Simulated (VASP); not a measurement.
# C in VASP: single point with PBEsol+D4

Aim: the single point of C with PBEsol+D4.

Program: VASP 6.6.1. These are calculated values, not measurements. Logs are shortened: lines on timing, memory, paths and dates and some standing lists are left out, and cuts for length are marked.

### 1 The cell of the first run

The cell holds a sheet with vacuum, 2 atoms: a = 2.457 Å, b = 2.457 Å, c = 23.800 Å, α = 90.00°, β = 90.00°, γ = 120.00°.

### 2 Single point, PBEsol+D4

Contents of INCAR:

```
PREC = Accurate
ENCUT = 520
EDIFF = 1E-6
ISMEAR = 0
SIGMA = 0.03
LREAL = False
LASPH = True
NELM = 120
ALGO = Normal
ISIF = 2
LWAVE = False
LCHARG = False
LDIPOL = True
IDIPOL = 3
DIPOL = 0.5 0.5 0.294
GGA = PS
IVDW = 13
NBANDS = 11
GGA_COMPAT = False
NELMDL = -8
```

Contents of KPOINTS:

```
Automatic mesh
0
Gamma
  18 18 1
```

Contents of POSCAR:

```
C
1.0
    2.4568680486      0.0000000000      0.0000000000
   -1.2284340243      2.1277101438      0.0000000000
    0.0000000000      0.0000000000     23.8000000000
C
2
Direct
    0.3333333333      0.6666666667      0.2941176471
    0.6666666667      0.3333333333      0.2941176471
```

Potentials or basis: VASP PAW PBE potentials, release 64 (C).

Launch:

```sh
cat potpaw_PBE.64/C/POTCAR > POTCAR
mpirun -np 1 vasp_std > vasp.out
```

OUTCAR:

```text
PREC = Accurate
   ENCUT = 520
   EDIFF = 1E-6
   ISMEAR = 0
   LREAL = False
   LASPH = True
   NELM = 120
   ISIF = 2
   GGA = PS
   IVDW = 13
   NELMDL = -8

 ion  position               nearest neighbor table
   1  0.333  0.667  0.294-   2 1.42   2 1.42   2 1.42
   2  0.667  0.333  0.294-   1 1.42   1 1.42   1 1.42

  LATTYP: Found a hexagonal cell.
 ALAT       =     2.4568680486
 C/A-ratio  =     9.6871299269

  Lattice vectors:

 A1 = (   2.4568680486,   0.0000000000,   0.0000000000)
 A2 = (  -1.2284340243,   2.1277101438,   0.0000000000)
 A3 = (   0.0000000000,   0.0000000000,  23.8000000000)

Analysis of symmetry for initial positions (statically):
=====================================================================
 Subroutine PRICEL returns:
 Original cell was already a primitive cell.

 Routine SETGRP: Setting up the symmetry group for a
 hexagonal supercell.

 Subroutine GETGRP returns: Found 24 space group operations
 (whereof 12 operations were pure point group operations)
 out of a pool of 24 trial point group operations.

The static configuration has the point symmetry C_6v.
 The point group associated with its full space group is D_6h.

Analysis of symmetry for dynamics (positions and initial velocities):
=====================================================================
 Subroutine PRICEL returns:
 Original cell was already a primitive cell.

 Routine SETGRP: Setting up the symmetry group for a
 hexagonal supercell.

 Subroutine GETGRP returns: Found 24 space group operations
 (whereof 12 operations were pure point group operations)
 out of a pool of 24 trial point group operations.

The dynamic configuration has the point symmetry C_6v.
 The point group associated with its full space group is D_6h.

 Subroutine INISYM returns: Found 24 space group operations
 (whereof 12 operations are pure point group operations),
 and found     1 'primitive' translations

----------------------------------------------------------------------------------------

                                     Primitive cell

  volume of cell :     124.4146

  direct lattice vectors                    reciprocal lattice vectors
     2.456868049  0.000000000  0.000000000     0.407022266  0.234994415  0.000000000
    -1.228434024  2.127710144  0.000000000     0.000000000  0.469988830  0.000000000
     0.000000000  0.000000000 23.800000000     0.000000000  0.000000000  0.042016807

  length of vectors
     2.456868049  2.456868049 23.800000000     0.469988829  0.469988830  0.042016807

  position of ions in fractional coordinates (direct lattice)
     0.333333333  0.666666667  0.294117647
     0.666666667  0.333333333  0.294117647

  ion indices of the primitive-cell ions
[... 94 lines left out ...]
     AMIX     =   0.40;   BMIX     =  1.00
     AMIX_MAG =   1.60;   BMIX_MAG =  1.00
  volume/ion in A,a.u.               =      62.21       419.80
  Fermi-wavevector in a.u.,A,eV,Ry     =   0.655865  1.239405  5.852666  0.430159
  Thomas-Fermi vector in A             =   1.726876
   LORBIT       =      0    0 simple, 1 ext, 2 COOP (PROOUT), +10 PAW based schemes
   GGA     = PS    functional components
   LHFCALC =     F    Hartree Fock is set to
   AEXX    =    0.0000 exact exchange contribution
   IVDW    =    13    specifies the selected vdW correction
   LEPSILON=     F    determine dielectric tensor
   LRPA    =     F    only Hartree local field effects (RPA)
 non-spin polarized calculation
 Gauss-broadening in eV      SIGMA  =   0.03
  energy-cutoff  :      520.00
  volume of cell :      124.41
 maximum number of plane-waves:      3401
   NGX =  9   NGY =  9   NGZ = 89

 dipolmoment           0.000000      0.000000     -0.000000 electrons x Angstroem

 number of electron       7.9999997 magnetization

 dipolmoment           0.000000      0.000000      0.000002 electrons x Angstroem

 Free energy of the ion-electron system (eV)
  ---------------------------------------------------
  ext. energy  EPLUGINS =         0.00000000
  ---------------------------------------------------
  free energy    TOTEN  =       -19.28181873 eV

  energy without entropy =      -19.28160977  energy(sigma->0) =      -19.28171425

 E-fermi :  -3.0271     XC(G=0):  -1.8297

 val. band max:       -3.0271371523   @ k =   0.3333   0.3333   0.0000
 cond. band min:      -3.0271371470   @ k =   0.3333   0.3333   0.0000
 fundamental gap:      0.0000000053
 Fermi energy:        -3.0271371496

 k-point     1 :       0.0000    0.0000    0.0000
  band No.  band energies     occupation
      1     -22.6006      2.00000
      2     -10.7510      2.00000
      3      -6.0290      2.00000
      4      -6.0290      2.00000
      5       0.3424      0.00000
      6       1.1180      0.00000
      7       1.3455      0.00000
      8       1.9500      0.00000
      9       2.2839      0.00000
     10       3.4053      0.00000
     11       3.8363      0.00000
[... 309 lines left out ...]
 k-point    24 :       0.3889    0.1111    0.0000
  band No.  band energies     occupation
      1     -17.8697      2.00000
      2     -15.2619      2.00000
      3     -10.2910      2.00000
      4      -5.5906      2.00000
      5      -0.8928      0.00000
      6       5.7004      0.00000
      7       6.9598      0.00000
      8       7.7641      0.00000
      9       8.2035      0.00000
     10       8.6877      0.00000
     11       9.0828      0.00000

 [... further k-points ...]

------------------------ aborting loop because EDIFF is reached ----------------------------------------

 vacuum level on the upper side and lower side of the slab       (xc-potential included)        -0.010        -0.010

  DFT-D4 for vdW energy calculation

  Edisp (eV):   -0.09775

  FORCE on cell =-STRESS in cart. coord.  units (eV):
  Direction    XX          YY          ZZ          XY          YZ          ZX
  --------------------------------------------------------------------------------------
  -------------------------------------------------------------------------------------
  Total       0.12327     0.12327    -0.01069    -0.00000     0.00000     0.00000
  in kB       1.58739     1.58739    -0.13760    -0.00000     0.00000     0.00000
  external pressure =        1.01 kB  Pullay stress =        0.00 kB

 VOLUME and BASIS-vectors are now :
 -----------------------------------------------------------------------------
  energy-cutoff  :      520.00
  volume of cell :      124.41
      direct lattice vectors                 reciprocal lattice vectors
     2.456868049  0.000000000  0.000000000     0.407022266  0.234994415  0.000000000
    -1.228434024  2.127710144  0.000000000     0.000000000  0.469988830  0.000000000
     0.000000000  0.000000000 23.800000000     0.000000000  0.000000000  0.042016807

 POSITION                                       TOTAL-FORCE (eV/Angst)
 -----------------------------------------------------------------------------------
     -0.00000      1.41847      7.00000        -0.000000      0.000000      0.000000
      1.22843      0.70924      7.00000         0.000000     -0.000000     -0.000000
 -----------------------------------------------------------------------------------
    total drift:                                0.000000      0.000000      0.000019

  FREE ENERGIE OF THE ION-ELECTRON SYSTEM (eV)
  ---------------------------------------------------
  free  energy   TOTEN  =       -19.3795653890 eV

  energy  without entropy=      -19.3793564299  energy(sigma->0) =      -19.37946091

 vacuum level on the upper side and lower side of the slab         1.262         1.262
```

It took 1.7 min on 1 thread of Intel Xeon 8481C, shared host; peak memory 0.23 GiB.

What came out:

- Free energy: -19.3796 eV
- Band gap on the k mesh: zero (filled and empty bands touch)
- Dispersion energy per atom: -0.049 eV

Levels at points of the mesh, in eV from the Fermi level:
```tsv
k point	band 1	band 2	band 3	band 4	band 5	band 6	band 7	band 8
(0.00, 0.00, 0.00)	-19.57	-7.72	-3.00	-3.00	3.37	4.15	4.37	4.98
(0.50, 0.00, 0.00)	-14.25	-13.31	-6.43	-2.39	1.66	7.45	11.26	11.40
```

Caveat: the PAW data sets were made with another functional, which shifts forces and pressure a little.
